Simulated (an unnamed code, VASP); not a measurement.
**One calculation of Hf4N, two programs**

```
Hf N
1.0
    -0.00020    0.00074    5.15944
    -6.41448    0.00069    0.00022
     3.20786   -5.63731   -0.00094
Hf N
8 2
Cartesian
  0.0008 -3.7632 1.3450
  -3.2075 -1.8726 3.8137
  -3.2065 -3.7633 1.2329
  -0.0003 -1.8725 3.9257
  -1.6032 -4.7714 3.8687
  1.6038 -4.7718 3.8688
  -4.8109 -0.8641 1.2904
  -1.6038 -0.8645 1.2899
  -3.2072 0.0009 2.5798
  -3.2065 -5.6367 -0.0007
```

Change from the starting cell: cell x1, atoms moved at random (sigma 0.05 Å) and cell strained at random (1.5 %), then relaxed without symmetry.

Alike in both runs: functional PBE; k mesh 4 × 4 × 4; occupations gaussian, width 0.2 eV; no spin polarisation.

The unnamed code relaxed the structure, and its values are those at the end. VASP's run is a single point on that final structure, the one shown.

|  | VASP | unnamed code |
| --- | --- | --- |
| version | VASP 6.6.1 | unnamed code |
| potentials or method | VASP PAW PBE potentials, release 64 (Hf_pv, N) | scalar-relativistic, plane waves, PAW |
| plane-wave cutoff (eV) | 520 | 420 |
| valence electrons in the cell | 90 | 218 |

|  | VASP | unnamed code | unnamed code less VASP |
| --- | --- | --- | --- |
| gap on the k mesh at the Fermi level (eV) | none | none | - |
| pressure (GPa) | -0.8 | 0.0 | +0.82 |
| rms of the force components (eV/Å) | 0.041 | 0.007 | -0.0342 |

A gap of «none» marks a metal or a gap that the smearing closes. VASP's potentials hold 90 valence electrons a cell and the unnamed code's 218, so a difference there can come from the potentials and not from the codes.

Spin-orbit coupling is off throughout.

How long it took:

|  | unnamed code | VASP |
| --- | --- | --- |
| wall time | 153 s | not given |
| run on | 1 thread | 1 core |
| processor | AMD EPYC 9R45 (Zen 5) | Intel Xeon 8259CL |
| launch command | `dft run input.yaml --threads 1 --pin off --max-ram 2560MiB --backend cpu --events-out ev --progress --plain --runs-dir out` | `mpirun -np 1 vasp_std > vasp.out` |

Each time is that of a single run on a host shared with other jobs, which can slow it. The unnamed code's time covers its whole relaxation, of 5 steps. The unnamed code was a development build.
